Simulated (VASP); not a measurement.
# Te2Mo in VASP: single point with PBEsol+D3(BJ)

Aim: the single point of Te2Mo with PBEsol+D3(BJ).

Program: VASP 6.6.1. These are calculated values, not measurements. Logs are shortened: lines on timing, memory, paths and dates and some standing lists are left out, and cuts for length are marked.

## (1) The cell of the first run

The cell holds a slab with vacuum, 3 atoms: a = 3.392 Å, b = 3.392 Å, c = 25.160 Å, α = 90.00°, β = 90.00°, γ = 120.00°.

## (2) Single point, PBEsol+D3(BJ)

File INCAR:

```
SYSTEM = Te2Mo
PREC     = Accurate       ! precision mode
ENCUT    = 400            ! plane-wave cutoff, eV
EDIFF    = 1E-6           ! SCF threshold, eV
ISMEAR   = 0              ! smearing method
SIGMA    = 0.04           ! smearing width, eV
LREAL    = .False.        ! projectors in reciprocal space
LASPH    = .True.         ! aspherical terms in the spheres
NELM     = 120            ! most SCF steps
ALGO     = Normal         ! electronic algorithm
ISIF     = 2              ! what is computed and relaxed
LWAVE    = .False.        ! write WAVECAR
LCHARG   = .False.        ! write CHGCAR
LDIPOL   = .True.       
IDIPOL   = 3            
DIPOL    = 0.5 0.5 0.375
GGA      = PS             ! functional
IVDW     = 12             ! dispersion correction
NBANDS   = 20             ! bands
GGA_COMPAT= .False.      
NELMDL   = -8
```

File KPOINTS:

```
regular mesh
0
Gamma
  12 12 1
  0 0 0
```

File POSCAR:

```
Te2Mo
1.0
    3.3921900738      0.0000000000      0.0000000000
   -1.6960950369      2.9377227784      0.0000000000
    0.0000000000      0.0000000000     25.1600000000
Te Mo
2 1
Direct
    0.6666666667      0.3333333333      0.3023388838
    0.6666666667      0.3333333333      0.4484685267
    0.3333333333      0.6666666667      0.3752811544
```

Potentials or basis: VASP PAW PBE potentials, release 64 (Te, Mo_sv).

On the command line:

```console
cat potpaw_PBE.64/Te/POTCAR potpaw_PBE.64/Mo_sv/POTCAR > POTCAR
mpirun -np 1 vasp_std > vasp.out
```

OUTCAR:

```text
SYSTEM = Te2Mo
   PREC = Accurate
   ENCUT = 400
   EDIFF = 1E-6
   ISMEAR = 0
   LREAL = .False.
   LASPH = .True.
   NELM = 120
   ISIF = 2
   GGA = PS
   IVDW = 12
   NELMDL = -8
 IVDW          = 12

 ion  position               nearest neighbor table
   1  0.667  0.333  0.302-   3 2.68   3 2.68   3 2.68   2 3.68
   2  0.667  0.333  0.448-   3 2.69   3 2.69   3 2.69   1 3.68
   3  0.333  0.667  0.375-   1 2.68   1 2.68   1 2.68   2 2.69   2 2.69   2 2.69

  LATTYP: Found a hexagonal cell.
 ALAT       =     3.3921900738
 C/A-ratio  =     7.4170372098

  Lattice vectors:

 A1 = (   3.3921900738,   0.0000000000,   0.0000000000)
 A2 = (  -1.6960950369,   2.9377227784,   0.0000000000)
 A3 = (   0.0000000000,   0.0000000000,  25.1600000000)

Analysis of symmetry for initial positions (statically):
=====================================================================
 Subroutine PRICEL returns:
 Original cell was already a primitive cell.

 Routine SETGRP: Setting up the symmetry group for a
 hexagonal supercell.

 Subroutine GETGRP returns: Found  6 space group operations
 (whereof  6 operations were pure point group operations)
 out of a pool of 24 trial point group operations.

The static configuration has the point symmetry C_3v.

Analysis of symmetry for dynamics (positions and initial velocities):
=====================================================================
 Subroutine PRICEL returns:
 Original cell was already a primitive cell.

 Routine SETGRP: Setting up the symmetry group for a
 hexagonal supercell.

 Subroutine GETGRP returns: Found  6 space group operations
 (whereof  6 operations were pure point group operations)
 out of a pool of 24 trial point group operations.

The dynamic configuration has the point symmetry C_3v.

 Subroutine INISYM returns: Found  6 space group operations
 (whereof  6 operations are pure point group operations),
 and found     1 'primitive' translations

----------------------------------------------------------------------------------------

                                     Primitive cell

  volume of cell :     250.7273

  direct lattice vectors                    reciprocal lattice vectors
     3.392190074  0.000000000  0.000000000     0.294794802  0.170199858  0.000000000
    -1.696095037  2.937722778  0.000000000     0.000000000  0.340399716  0.000000000
     0.000000000  0.000000000 25.160000000     0.000000000  0.000000000  0.039745628

  length of vectors
     3.392190074  3.392190074 25.160000000     0.340399716  0.340399716  0.039745628

  position of ions in fractional coordinates (direct lattice)
     0.666666667  0.333333333  0.302338884
     0.666666667  0.333333333  0.448468527
     0.333333333  0.666666667  0.375281154

  ion indices of the primitive-cell ions
   primitive index   ion index
                 1           1
                 2           2
                 3           3

----------------------------------------------------------------------------------------

 KPOINTS: regular mesh

Automatic generation of k-mesh.
 Grid dimensions read from file:
 generate k-points for:   12   12    1

 Generating k-lattice:

  Cartesian coordinates                     Fractional coordinates (reciprocal lattice)
     0.024566233  0.014183322  0.000000000     0.083333333 -0.000000000  0.000000000
     0.000000000  0.028366643  0.000000000     0.000000000  0.083333333  0.000000000
     0.000000000  0.000000000  0.039745628     0.000000000  0.000000000  1.000000000

  Length of vectors
     0.028366643  0.028366643  0.039745628

  Shift w.r.t. Gamma in fractional coordinates (k-lattice)
     0.000000000  0.000000000  0.000000000

 Subroutine IBZKPT returns following result:
 ===========================================

 Found     19 irreducible k-points:

 Following reciprocal coordinates:
            Coordinates               Weight
  0.000000  0.000000  0.000000      1.000000
  0.083333  0.000000  0.000000      6.000000
  0.166667  0.000000  0.000000      6.000000
  0.250000 -0.000000  0.000000      6.000000
  0.333333  0.000000  0.000000      6.000000
  0.416667  0.000000  0.000000      6.000000
[... 11 lines left out ...]
  0.333333  0.250000  0.000000     12.000000
  0.333333  0.333333  0.000000      2.000000
   k-points           NKPTS =     19   k-points in BZ     NKDIM =     19   number of bands    NBANDS=     20
   number of dos      NEDOS =    301   number of ions     NIONS =      3
   total plane-waves  NPLWV =  96768
   dimension x,y,z NGX =    24 NGY =   24 NGZ =  168
   dimension x,y,z NGXF=    48 NGYF=   48 NGZF=  336
   ions per type =               2   1
   NGX,Y,Z   is equivalent  to a cutoff of  11.76, 11.76, 11.10 a.u.
   NGXF,Y,Z  is equivalent  to a cutoff of  23.52, 23.52, 22.20 a.u.
 SYSTEM =  Te2Mo
   PREC   = accura    normal or accurate (medium, high low for compatibility)
   ISTART =      0    job   : 0-new  1-cont  2-samecut
   ICHARG =      2    charge: 1-file 2-atom 10-const
   ISPIN  =      1    spin polarized calculation?
   LNONCOLLINEAR =      F non collinear calculations
   LSORBIT =      F    spin-orbit coupling
   LASPH  =      T    aspherical Exc in radial PAW
   ENCUT  =  400.0 eV  29.40 Ry    5.42 a.u.   5.53  5.53 41.03*2*pi/ulx,y,z
   NELM   =    120;   NELMIN=  2; NELMDL= -8     # of ELM steps
   EDIFF  = 0.1E-05   stopping-criterion for ELM
   LREAL  =      F    real-space projection
   EDIFFG = 0.1E-04   stopping-criterion for IOM
   NSW    =      0    number of steps for IOM
   IBRION =     -1    ionic relax: 0-MD 1-quasi-New 2-CG
   NFREE  =      0    steps in history (QN), initial steepest desc. (CG)
   ISIF   =      2    stress and relaxation
   ISYM   =      2    0-nonsym 1-usesym 2-fastsym
   POTIM  = 0.5000    time-step for ionic-motion
   TEBEG  =    0.0;   TEEND  =   0.0 temperature during run
   PSTRESS=    0.0 pullay stress
   NELECT =      26.0000    total number of electrons
   NUPDOWN=      -1.0000    fix difference up-down
   EMIN   =  10.00;   EMAX   =-10.00  energy-range for DOS
   EFERMI =   0.00;   METHOD = LEGACY
   ISMEAR =     0;   SIGMA  =   0.04  broadening in eV -4-tet -1-fermi 0-gaus
   EFERMI_NEDOS =   21; number of points for ismear=-14 and -15
   IALGO  =     38    algorithm
   IMIX   =      4    mixing-type and parameters
     AMIX     =   0.40;   BMIX     =  1.00
     AMIX_MAG =   1.60;   BMIX_MAG =  1.00
  volume/ion in A,a.u.               =      83.58       564.00
  Fermi-wavevector in a.u.,A,eV,Ry     =   0.769128  1.453442  8.048638  0.591558
  Thomas-Fermi vector in A             =   1.870050
   LORBIT       =      0    0 simple, 1 ext, 2 COOP (PROOUT), +10 PAW based schemes
   GGA     = PS    functional components
   LHFCALC =     F    Hartree Fock is set to
   AEXX    =    0.0000 exact exchange contribution
   IVDW    =    12    specifies the selected vdW correction
   LEPSILON=     F    determine dielectric tensor
   LRPA    =     F    only Hartree local field effects (RPA)
 non-spin polarized calculation
 Gauss-broadening in eV      SIGMA  =   0.04
  energy-cutoff  :      400.00
  volume of cell :      250.73
 maximum number of plane-waves:      4655
 NGX is ok and might be reduce to    24
   NGX = 11   NGY = 11   NGZ = 83

 number of electron      25.9999995 magnetization

 dipolmoment           0.000000      0.000000     -0.000458 electrons x Angstroem

 Free energy of the ion-electron system (eV)
  ---------------------------------------------------
  ext. energy  EPLUGINS =         0.00000000
  ---------------------------------------------------
  free energy    TOTEN  =       -19.54921865 eV

  energy without entropy =      -19.54921865  energy(sigma->0) =      -19.54921865

 E-fermi :  -0.7374     XC(G=0):  -3.4914

 val. band max:       -0.9678596987   @ k =   0.5000  -0.0000   0.0000
 cond. band min:       0.1653575077   @ k =   0.2500   0.1667   0.0000
 fundamental gap:      1.1332172064
 Fermi energy:        -0.7374481384

 k-point     1 :       0.0000    0.0000    0.0000
  band No.  band energies     occupation
      1     -61.4901      2.00000
      2     -35.7725      2.00000
      3     -35.5211      2.00000
      4     -35.5211      2.00000
      5     -14.1554      2.00000
      6     -13.2385      2.00000
[... 12 lines left out ...]
     19       3.4100      0.00000
     20       3.9605      0.00000

 k-point     2 :       0.0833    0.0000    0.0000
  band No.  band energies     occupation
      1     -61.4890      2.00000
      2     -35.7696      2.00000
      3     -35.5343      2.00000
      4     -35.5242      2.00000
      5     -14.0428      2.00000
      6     -13.1573      2.00000
[... 12 lines left out ...]
     19       3.5398      0.00000
     20       4.0881      0.00000

 k-point     3 :       0.1667    0.0000    0.0000
  band No.  band energies     occupation
      1     -61.4860      2.00000
      2     -35.7616      2.00000
      3     -35.5699      2.00000
      4     -35.5324      2.00000
      5     -13.7136      2.00000
      6     -12.9198      2.00000
[... 12 lines left out ...]
     19       3.9153      0.00000
     20       4.4407      0.00000

 k-point     4 :       0.2500   -0.0000    0.0000
  band No.  band energies     occupation
      1     -61.4819      2.00000
      2     -35.7508      2.00000
      3     -35.6183      2.00000
      4     -35.5436      2.00000
      5     -13.1969      2.00000
      6     -12.5489      2.00000
[... 12 lines left out ...]
     19       4.5021      0.00000
     20       5.0128      0.00000

 k-point     5 :       0.3333    0.0000    0.0000
  band No.  band energies     occupation
      1     -61.4778      2.00000
      2     -35.7399      2.00000
      3     -35.6663      2.00000
      4     -35.5548      2.00000
      5     -12.5579      2.00000
      6     -12.0991      2.00000
[... 12 lines left out ...]
     19       5.0382      0.00000
     20       5.0472      0.00000

 k-point     6 :       0.4167    0.0000    0.0000
  band No.  band energies     occupation
      1     -61.4748      2.00000
      2     -35.7320      2.00000
      3     -35.7011      2.00000
      4     -35.5629      2.00000
      5     -11.9462      2.00000
      6     -11.6881      2.00000
[... 12 lines left out ...]
     19       4.9200      0.00000
     20       5.3534      0.00000

 k-point     7 :       0.5000   -0.0000    0.0000
  band No.  band energies     occupation
      1     -61.4736      2.00000
      2     -35.7291      2.00000
      3     -35.7137      2.00000
      4     -35.5659      2.00000
      5     -11.6656      2.00000
      6     -11.5103      2.00000
[... 12 lines left out ...]
     19       4.9486      0.00000
     20       5.7371      0.00000
[... 162 lines left out ...]
 k-point    15 :       0.3333    0.1667    0.0000
  band No.  band energies     occupation
      1     -61.4736      2.00000
      2     -35.7291      2.00000
      3     -35.6895      2.00000
      4     -35.5908      2.00000
      5     -11.7437      2.00000
      6     -11.5358      2.00000
[... 12 lines left out ...]
     19       5.8485      0.00000
     20       5.9366      0.00000

 k-point    16 :       0.4167    0.1667    0.0000
  band No.  band energies     occupation
      1     -61.4727      2.00000
      2     -35.7266      2.00000
      3     -35.6980      2.00000
      4     -35.5960      2.00000
      5     -11.4943      2.00000
      6     -11.3735      2.00000
[... 12 lines left out ...]
     19       5.8547      0.00000
     20       6.1897      0.00000

 k-point    17 :       0.2500    0.2500    0.0000
  band No.  band energies     occupation
      1     -61.4736      2.00000
      2     -35.7291      2.00000
      3     -35.6781      2.00000
      4     -35.6025      2.00000
      5     -11.7683      2.00000
      6     -11.5441      2.00000
[... 12 lines left out ...]
     19       5.5345      0.00000
     20       5.9870      0.00000

 k-point    18 :       0.3333    0.2500    0.0000
  band No.  band energies     occupation
      1     -61.4721      2.00000
      2     -35.7251      2.00000
      3     -35.6806      2.00000
      4     -35.6217      2.00000
      5     -11.3959      2.00000
      6     -11.2912      2.00000
[... 12 lines left out ...]
     19       5.0941      0.00000
     20       6.0808      0.00000

 k-point    19 :       0.3333    0.3333    0.0000
  band No.  band energies     occupation
      1     -61.4716      2.00000
      2     -35.7236      2.00000
      3     -35.6660      2.00000
      4     -35.6444      2.00000
      5     -11.2613      2.00000
      6     -11.1946      2.00000
[... 12 lines left out ...]
     19       4.3226      0.00000
     20       6.2449      0.00000

------------------------ aborting loop because EDIFF is reached ----------------------------------------

 vacuum level on the upper side and lower side of the slab       (xc-potential included)        -0.013        -0.005

 Edisp (eV)   -1.11077

 E8    (eV) :    -0.7860

  FORCE on cell =-STRESS in cart. coord.  units (eV):
  Direction    XX          YY          ZZ          XY          YZ          ZX
  --------------------------------------------------------------------------------------
  -------------------------------------------------------------------------------------
  Total       1.11513     1.11513    -0.06951     0.00000    -0.00000     0.00000
  in kB       7.12579     7.12579    -0.44420     0.00000    -0.00000     0.00000
  external pressure =        4.60 kB  Pullay stress =        0.00 kB

 VOLUME and BASIS-vectors are now :
 -----------------------------------------------------------------------------
  energy-cutoff  :      400.00
  volume of cell :      250.73
      direct lattice vectors                 reciprocal lattice vectors
     3.392190074  0.000000000  0.000000000     0.294794802  0.170199858  0.000000000
    -1.696095037  2.937722778  0.000000000     0.000000000  0.340399716  0.000000000
     0.000000000  0.000000000 25.160000000     0.000000000  0.000000000  0.039745628

 POSITION                                       TOTAL-FORCE (eV/Angst)
 -----------------------------------------------------------------------------------
      1.69610      0.97924      7.60685         0.000000      0.000000     -0.046412
      1.69610      0.97924     11.28347         0.000000     -0.000000     -0.025292
     -0.00000      1.95848      9.44207        -0.000000     -0.000000      0.071705
 -----------------------------------------------------------------------------------
    total drift:                                0.000000     -0.000000      0.000249

  FREE ENERGIE OF THE ION-ELECTRON SYSTEM (eV)
  ---------------------------------------------------
  free  energy   TOTEN  =       -20.6599879546 eV

  energy  without entropy=      -20.6599879546  energy(sigma->0) =      -20.65998795

 vacuum level on the upper side and lower side of the slab         3.788         3.796
```

It took 84 s on 1 thread of Intel Xeon 8481C, shared host; peak memory 0.33 GiB.

What came out:

```
Free energy                : -20.6600 eV
Largest force              : 0.072 eV/Å
Band gap on the k mesh     : 1.13 eV (least direct gap 1.47 eV)
Dispersion energy per atom : -0.370 eV
```

Forces in eV/Å, atoms in the order of the input:
```
Te   0.000  0.000 -0.046
Te   0.000  0.000 -0.025
Mo   0.000  0.000  0.072
```

Caveat: the PAW data sets were made with another functional, which shifts forces and pressure a little; spin-orbit coupling is left out, which moves the levels of the heavy elements.
